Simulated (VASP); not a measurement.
Set up this calculation in VASP 6.6.1, as the native input.

```
Task                   : single point
Functional             : PBEsol
Dispersion             : D4
Potentials or basis    : VASP PAW PBE potentials, release 64 (S, Ta_pv)
Cutoff                 : 400 eV
k mesh                 : 12 × 12 × 1
Occupations            : gaussian, width 0.04 eV
Spin                   : no spin polarisation
Dipole correction      : yes
Further INCAR settings : ALGO = Normal; EDIFF = 1e-06; NBANDS = 18; NELMDL = -8
```

The structure of TaS2 (r_r2.a) lies in POSCAR:

```
TaS2
1.0
    3.2356025453      0.0000000000      0.0000000000
   -1.6178012726      2.8021140008      0.0000000000
    0.0000000000      0.0000000000     24.5200000000
S Ta
2 1
Direct
    0.6666666667      0.3333333333      0.3015652144
    0.6666666667      0.3333333333      0.4300863684
    0.3333333333      0.6666666667      0.3660384277
```

One way to write it, as run:

INCAR

```
ALGO = Normal ; DIPOL = 0.5 0.5 0.366
EDIFF = 1E-6 ; ENCUT = 400
GGA = PS ; GGA_COMPAT = False
IDIPOL = 3 ; ISIF = 2
ISMEAR = 0 ; IVDW = 13
LASPH = True ; LCHARG = True
LDIPOL = True ; LELF = True
LREAL = False ; LVACPOTAV = True
LVHAR = True ; LWAVE = False
NBANDS = 18 ; NELM = 120
NELMDL = -8 ; PREC = Accurate
SIGMA = 0.04
```

KPOINTS

```
k-points
0
Gamma
  12 12 1
```

Potentials or basis: VASP PAW PBE potentials, release 64 (S, Ta_pv).

Command:

```console
$ cat potpaw_PBE.64/S/POTCAR potpaw_PBE.64/Ta_pv/POTCAR > POTCAR
$ mpirun -np 1 vasp_std > vasp.out
```

It gave:

| Quantity | Value |
| --- | --- |
| Largest force | 0.134 eV/Å |
| Dispersion energy per atom | -0.127 eV |

Caveat: the PAW data sets were made with another functional, which shifts forces and pressure a little.

Wall time 70 s on 1 thread of AMD EPYC 7R13 Processor (Zen 3) (shared host), peak memory 0.26 GiB.
